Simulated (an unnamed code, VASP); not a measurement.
**Mg in VASP and in the unnamed code**

The input POSCAR:

```
Mg
1.0
   15.0000000000      0.0000000000      0.0000000000
    0.0000000000     15.5000000000      0.0000000000
    0.0000000000      0.0000000000     16.0000000000
Mg
1
Direct
    0.5000000000      0.5000000000      0.5000000000
```

INCAR.step1

```
PREC = Accurate ; ENCUT = 580
ISMEAR = 0 ; SIGMA = 0.005
LREAL = F ; LASPH = T
NELM = 120 ; ISYM = 0
NBANDS = 7 ; GGA = PE
ALGO = Normal ; EDIFF = 1E-5
LWAVE = T ; LCHARG = F
GGA_COMPAT = F ; NELMDL = -8
```

INCAR.step2

```
PREC = Accurate ; ENCUT = 580
EDIFF = 1E-6 ; ISMEAR = 0
SIGMA = 0.005 ; LREAL = F
LASPH = T ; NELM = 120
ALGO = Normal ; ISIF = 2
LWAVE = F ; LCHARG = F
METAGGA = R2SCAN ; LMIXTAU = T
ISYM = 0 ; NBANDS = 7
ISTART = 1 ; GGA_COMPAT = F
```

KPOINTS

```
regular mesh
0
Gamma
  1 1 1
```

Input for the unnamed code:

```yaml
crystal:
  lattice:
    - [15.0, 0.0, 0.0]
    - [0.0, 15.5, 0.0]
    - [0.0, 0.0, 16.0]
  atoms:
    - { symbol: Mg, position: [0.5, 0.5, 0.5] }
  symmetry: { detect: false }
basis:
  ecutwfc: 500
kpoints:
  mp_grid: { grid: [1, 1, 1] }
hamiltonian:
  xc: r2scan
scf:
  occupations: { method: gaussian, width: 0.005 }
output:
  forces: true
  eigenvalues: true
```

Alike in both runs: task single point; functional r2SCAN; k mesh 1 × 1 × 1; occupations gaussian, width 0.005 eV; no spin polarisation.

|  | VASP | unnamed code |
| --- | --- | --- |
| version | VASP 6.6.1 | unnamed code |
| potentials or method | VASP PAW PBE potentials, release 64 (Mg) | scalar-relativistic, plane waves, PAW |
| plane-wave cutoff (eV) | 580 | 500 |
| valence electrons in the cell | 2 | 10 |

|  | VASP | unnamed code | unnamed code less VASP |
| --- | --- | --- | --- |
| gap on the k mesh at the Fermi level (eV) | 3.65 | 3.65 | -0.009 |

VASP's potentials were made for PBE, not for r2SCAN. VASP's potentials hold 2 valence electrons a cell and the unnamed code's 10, so a difference there can come from the potentials and not from the codes.
